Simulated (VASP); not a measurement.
# SbAs in VASP: single point with PBE+D3(BJ)

Aim: the single point of SbAs with PBE+D3(BJ).

Everything below comes from runs of VASP 6.6.1. Logs are shortened: lines on timing, memory, paths and dates and some standing lists are left out, and cuts for length are marked.

## (1) The cell of the first run

The cell holds a slab with vacuum, 2 atoms: a = 3.831 Å, b = 3.831 Å, c = 28.000 Å, α = 90.00°, β = 90.00°, γ = 120.00°.

## (2) Single point, PBE+D3(BJ)

Input file INCAR:

```
PREC = Accurate ; ENCUT = 400
EDIFF = 1E-6 ; ISMEAR = 0
SIGMA = 0.1 ; LREAL = False
LASPH = True ; NELM = 120
ALGO = Normal ; ISIF = 2
LWAVE = False ; LCHARG = False
LDIPOL = True ; IDIPOL = 3
DIPOL = 0.5 0.5 0.500 ; GGA = PE
IVDW = 12 ; NBANDS = 22
GGA_COMPAT = False ; NELMDL = -8
```

Input file KPOINTS:

```
Automatic mesh
0
Gamma
  6 6 1
```

Input file POSCAR:

```
SbAs
1.0
    3.8310124511      0.0000000000      0.0000000000
   -1.9155062256      3.3177541048      0.0000000000
    0.0000000000      0.0000000000     28.0000000000
As Sb
1 1
Direct
    0.3333333333      0.6666666667      0.5270520587
    0.6666666667      0.3333333333      0.4729479413
```

Potentials or basis: VASP PAW PBE potentials, release 64 (As_d, Sb_d_GW).

Command:

```
$ cat potpaw_PBE.64/As_d/POTCAR potpaw_PBE.64/Sb_d_GW/POTCAR > POTCAR
$ mpirun -np 1 vasp_std > vasp.out
```

OUTCAR:

```text
PREC = Accurate
   ENCUT = 400
   EDIFF = 1E-6
   ISMEAR = 0
   LREAL = False
   LASPH = True
   NELM = 120
   ISIF = 2
   GGA = PE
   IVDW = 12
   NELMDL = -8
 IVDW          = 12

 ion  position               nearest neighbor table
   1  0.333  0.667  0.527-   2 2.68   2 2.68   2 2.68
   2  0.667  0.333  0.473-   1 2.68   1 2.68   1 2.68

  LATTYP: Found a hexagonal cell.
 ALAT       =     3.8310124511
 C/A-ratio  =     7.3087729047

  Lattice vectors:

 A1 = (   3.8310124511,   0.0000000000,   0.0000000000)
 A2 = (  -1.9155062256,   3.3177541048,   0.0000000000)
 A3 = (   0.0000000000,   0.0000000000,  28.0000000000)

Analysis of symmetry for initial positions (statically):
=====================================================================
 Subroutine PRICEL returns:
 Original cell was already a primitive cell.

 Routine SETGRP: Setting up the symmetry group for a
 hexagonal supercell.

 Subroutine GETGRP returns: Found  6 space group operations
 (whereof  6 operations were pure point group operations)
 out of a pool of 24 trial point group operations.

The static configuration has the point symmetry C_3v.

Analysis of symmetry for dynamics (positions and initial velocities):
=====================================================================
 Subroutine PRICEL returns:
 Original cell was already a primitive cell.

 Routine SETGRP: Setting up the symmetry group for a
 hexagonal supercell.

 Subroutine GETGRP returns: Found  6 space group operations
 (whereof  6 operations were pure point group operations)
 out of a pool of 24 trial point group operations.

The dynamic configuration has the point symmetry C_3v.

 Subroutine INISYM returns: Found  6 space group operations
 (whereof  6 operations are pure point group operations),
 and found     1 'primitive' translations

----------------------------------------------------------------------------------------

                                     Primitive cell

  volume of cell :     355.8900

  direct lattice vectors                    reciprocal lattice vectors
     3.831012451  0.000000000  0.000000000     0.261027604  0.150704357  0.000000000
    -1.915506226  3.317754105  0.000000000     0.000000000  0.301408715  0.000000000
     0.000000000  0.000000000 28.000000000     0.000000000  0.000000000  0.035714286

  length of vectors
     3.831012451  3.831012451 28.000000000     0.301408715  0.301408715  0.035714286

  position of ions in fractional coordinates (direct lattice)
     0.333333333  0.666666667  0.527052059
     0.666666667  0.333333333  0.472947941

  ion indices of the primitive-cell ions
   primitive index   ion index
                 1           1
                 2           2

----------------------------------------------------------------------------------------

 KPOINTS: Automatic mesh

Automatic generation of k-mesh.
 Grid dimensions read from file:
 generate k-points for:    6    6    1

 Generating k-lattice:

  Cartesian coordinates                     Fractional coordinates (reciprocal lattice)
     0.043504601  0.025117393  0.000000000     0.166666667  0.000000000  0.000000000
     0.000000000  0.050234786  0.000000000     0.000000000  0.166666667  0.000000000
     0.000000000  0.000000000  0.035714286     0.000000000  0.000000000  1.000000000

  Length of vectors
     0.050234786  0.050234786  0.035714286

  Shift w.r.t. Gamma in fractional coordinates (k-lattice)
     0.000000000  0.000000000  0.000000000

 Subroutine IBZKPT returns following result:
 ===========================================

 Found      7 irreducible k-points:

 Following reciprocal coordinates:
            Coordinates               Weight
  0.000000  0.000000  0.000000      1.000000
  0.166667 -0.000000  0.000000      6.000000
  0.333333 -0.000000  0.000000      6.000000
  0.500000 -0.000000  0.000000      3.000000
  0.166667  0.166667  0.000000      6.000000
  0.333333  0.166667  0.000000     12.000000
  0.333333  0.333333  0.000000      2.000000
   k-points           NKPTS =      7   k-points in BZ     NKDIM =      7   number of bands    NBANDS=     22
   number of dos      NEDOS =    301   number of ions     NIONS =      2
   total plane-waves  NPLWV = 150528
   dimension x,y,z NGX =    28 NGY =   28 NGZ =  192
   dimension x,y,z NGXF=    56 NGYF=   56 NGZF=  384
   ions per type =               1   1
   NGX,Y,Z   is equivalent  to a cutoff of  12.15, 12.15, 11.40 a.u.
   NGXF,Y,Z  is equivalent  to a cutoff of  24.30, 24.30, 22.80 a.u.
 SYSTEM =  unknown system
   PREC   = accura    normal or accurate (medium, high low for compatibility)
   ISTART =      0    job   : 0-new  1-cont  2-samecut
   ICHARG =      2    charge: 1-file 2-atom 10-const
   ISPIN  =      1    spin polarized calculation?
   LNONCOLLINEAR =      F non collinear calculations
   LSORBIT =      F    spin-orbit coupling
   LASPH  =      T    aspherical Exc in radial PAW
   ENCUT  =  400.0 eV  29.40 Ry    5.42 a.u.   6.25  6.25 45.66*2*pi/ulx,y,z
   NELM   =    120;   NELMIN=  2; NELMDL= -8     # of ELM steps
   EDIFF  = 0.1E-05   stopping-criterion for ELM
   LREAL  =      F    real-space projection
   EDIFFG = 0.1E-04   stopping-criterion for IOM
   NSW    =      0    number of steps for IOM
   IBRION =     -1    ionic relax: 0-MD 1-quasi-New 2-CG
   NFREE  =      0    steps in history (QN), initial steepest desc. (CG)
   ISIF   =      2    stress and relaxation
   ISYM   =      2    0-nonsym 1-usesym 2-fastsym
   POTIM  = 0.5000    time-step for ionic-motion
   TEBEG  =    0.0;   TEEND  =   0.0 temperature during run
   PSTRESS=    0.0 pullay stress
   NELECT =      30.0000    total number of electrons
   NUPDOWN=      -1.0000    fix difference up-down
   EMIN   =  10.00;   EMAX   =-10.00  energy-range for DOS
   EFERMI =   0.00;   METHOD = LEGACY
   ISMEAR =     0;   SIGMA  =   0.10  broadening in eV -4-tet -1-fermi 0-gaus
   EFERMI_NEDOS =   21; number of points for ismear=-14 and -15
   IALGO  =     38    algorithm
   IMIX   =      4    mixing-type and parameters
     AMIX     =   0.40;   BMIX     =  1.00
     AMIX_MAG =   1.60;   BMIX_MAG =  1.00
  volume/ion in A,a.u.               =     177.95      1200.83
  Fermi-wavevector in a.u.,A,eV,Ry     =   0.717811  1.356466  7.010434  0.515252
  Thomas-Fermi vector in A             =   1.806587
   LORBIT       =      0    0 simple, 1 ext, 2 COOP (PROOUT), +10 PAW based schemes
   GGA     = PE    functional components
   LHFCALC =     F    Hartree Fock is set to
   AEXX    =    0.0000 exact exchange contribution
   IVDW    =    12    specifies the selected vdW correction
   LEPSILON=     F    determine dielectric tensor
   LRPA    =     F    only Hartree local field effects (RPA)
 non-spin polarized calculation
 Gauss-broadening in eV      SIGMA  =   0.10
  energy-cutoff  :      400.00
  volume of cell :      355.89
 maximum number of plane-waves:      6511
 NGX is ok and might be reduce to    28
   NGX = 13   NGY = 13   NGZ = 91

 dipolmoment           0.000000      0.000000     -0.000001 electrons x Angstroem

 number of electron      30.0000006 magnetization

 dipolmoment           0.000000      0.000000      0.024320 electrons x Angstroem

 Free energy of the ion-electron system (eV)
  ---------------------------------------------------
  ext. energy  EPLUGINS =         0.00000000
  ---------------------------------------------------
  free energy    TOTEN  =        -8.72496112 eV

  energy without entropy =       -8.72496112  energy(sigma->0) =       -8.72496112

 E-fermi :  -3.2619     XC(G=0):  -1.9941

 val. band max:       -3.7663418630   @ k =   0.0000   0.0000   0.0000
 cond. band min:      -2.3357733230   @ k =   0.3333  -0.0000   0.0000
 fundamental gap:      1.4305685400
 Fermi energy:        -3.2618569025

 k-point     1 :       0.0000    0.0000    0.0000
  band No.  band energies     occupation
      1     -38.7590      2.00000
      2     -38.7590      2.00000
      3     -38.7382      2.00000
      4     -38.7382      2.00000
      5     -38.7282      2.00000
      6     -32.2756      2.00000
[... 14 lines left out ...]
     21       1.3711      0.00000
     22       1.7262      0.00000

 k-point     2 :       0.1667   -0.0000    0.0000
  band No.  band energies     occupation
      1     -38.7589      2.00000
      2     -38.7583      2.00000
      3     -38.7383      2.00000
      4     -38.7382      2.00000
      5     -38.7278      2.00000
      6     -32.2764      2.00000
[... 14 lines left out ...]
     21       1.7458      0.00000
     22       2.1049      0.00000

 k-point     3 :       0.3333   -0.0000    0.0000
  band No.  band energies     occupation
      1     -38.7587      2.00000
      2     -38.7572      2.00000
      3     -38.7385      2.00000
      4     -38.7382      2.00000
      5     -38.7272      2.00000
      6     -32.2783      2.00000
[... 14 lines left out ...]
     21       2.7731      0.00000
     22       3.1750      0.00000

 k-point     4 :       0.5000   -0.0000    0.0000
  band No.  band energies     occupation
      1     -38.7586      2.00000
      2     -38.7567      2.00000
      3     -38.7387      2.00000
      4     -38.7382      2.00000
      5     -38.7269      2.00000
      6     -32.2793      2.00000
[... 14 lines left out ...]
     21       3.8116      0.00000
     22       4.2044      0.00000

 k-point     5 :       0.1667    0.1667    0.0000
  band No.  band energies     occupation
      1     -38.7586      2.00000
      2     -38.7576      2.00000
      3     -38.7385      2.00000
      4     -38.7382      2.00000
      5     -38.7274      2.00000
      6     -32.2763      2.00000
[... 14 lines left out ...]
     21       2.4330      0.00000
     22       2.8458      0.00000

 k-point     6 :       0.3333    0.1667    0.0000
  band No.  band energies     occupation
      1     -38.7583      2.00000
      2     -38.7570      2.00000
      3     -38.7386      2.00000
      4     -38.7382      2.00000
      5     -38.7269      2.00000
      6     -32.2756      2.00000
[... 14 lines left out ...]
     21       3.7799      0.00000
     22       4.0568      0.00000

 k-point     7 :       0.3333    0.3333    0.0000
  band No.  band energies     occupation
      1     -38.7575      2.00000
      2     -38.7574      2.00000
      3     -38.7386      2.00000
      4     -38.7383      2.00000
      5     -38.7267      2.00000
      6     -32.2700      2.00000
[... 14 lines left out ...]
     21       4.4381      0.00000
     22       4.7657      0.00000

------------------------ aborting loop because EDIFF is reached ----------------------------------------

 vacuum level on the upper side and lower side of the slab       (xc-potential included)         0.163        -0.176

 Edisp (eV)   -0.44755

 E8    (eV) :    -0.2139

  FORCE on cell =-STRESS in cart. coord.  units (eV):
  Direction    XX          YY          ZZ          XY          YZ          ZX
  --------------------------------------------------------------------------------------
  -------------------------------------------------------------------------------------
  Total      -0.08469    -0.08469    -0.07940     0.00000     0.00000     0.00000
  in kB      -0.38127    -0.38127    -0.35745     0.00000     0.00000     0.00000
  external pressure =       -0.37 kB  Pullay stress =        0.00 kB

 VOLUME and BASIS-vectors are now :
 -----------------------------------------------------------------------------
  energy-cutoff  :      400.00
  volume of cell :      355.89
      direct lattice vectors                 reciprocal lattice vectors
     3.831012451  0.000000000  0.000000000     0.261027604  0.150704357  0.000000000
    -1.915506226  3.317754105  0.000000000     0.000000000  0.301408715  0.000000000
     0.000000000  0.000000000 28.000000000     0.000000000  0.000000000  0.035714286

 POSITION                                       TOTAL-FORCE (eV/Angst)
 -----------------------------------------------------------------------------------
     -0.00000      2.21184     14.75746        -0.000000     -0.000000      0.013535
      1.91551      1.10592     13.24254         0.000000      0.000000     -0.013535
 -----------------------------------------------------------------------------------
    total drift:                               -0.000000      0.000000      0.002029

  FREE ENERGIE OF THE ION-ELECTRON SYSTEM (eV)
  ---------------------------------------------------
  free  energy   TOTEN  =        -9.1725108261 eV

  energy  without entropy=       -9.1725108261  energy(sigma->0) =       -9.17251083

 vacuum level on the upper side and lower side of the slab         1.464         1.118
```

It took 78 s on 1 thread of AMD EPYC 7R13 (Zen 3), shared host; peak memory 0.38 GiB.

Results:

* Free energy: -9.1725 eV
* Largest force: 0.014 eV/Å
* Band gap on the k mesh: 1.43 eV (least direct gap 1.80 eV)
* Dispersion energy per atom: -0.224 eV

Forces on the atoms (eV/Å):
```
As   0.000  0.000  0.014
Sb   0.000  0.000 -0.014
```

Caveat: spin-orbit coupling is left out, which moves the levels of the heavy elements.
